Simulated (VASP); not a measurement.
BN, 8 atoms in the cell. Symmetry: P4_2/mnm, No. 136, tetragonal system. Conventional cell: a = 4.464 Å, b = 4.464 Å, c = 2.310 Å, α = 90.00°, β = 90.00°, γ = 90.00°. B (site symmetry m2m) has 4 N at 1.45 to 1.62 Å within 1.9 Å. N (site symmetry m2m) has 4 B at 1.45 to 1.62 Å within 1.9 Å. 

```yaml
Program: VASP 6.6.1
Task: single point
Functional: PBEsol
Potentials_or_basis: VASP PAW PBE potentials, release 64 (B, N)
Cutoff: 520 eV
k_mesh: 6 × 6 × 10
Occupations: gaussian, width 0.05 eV
Spin: no spin polarisation
Dipole_correction: no
Further_INCAR_settings: ALGO = Normal; EDIFF = 1e-07; NBANDS = 26
```

Potentials or basis: VASP PAW PBE potentials, release 64 (B, N).

Command:

```console
$ cat potpaw_PBE.64/B/POTCAR potpaw_PBE.64/N/POTCAR > POTCAR
$ mpirun -np 1 vasp_std > vasp.out
```

Hardware: 1 thread of Intel(R) Xeon(R) Platinum 8375C CPU @ 2.90GHz (Ice Lake) (shared host).

Question: Estimate the wall time of this run.

Answer: Run time: 83 s on 1 thread of Intel(R) Xeon(R) Platinum 8375C CPU @ 2.90GHz (Ice Lake), with other jobs on the host, peak memory 0.18 GiB. Counts: scf iterations 14, k points 60.
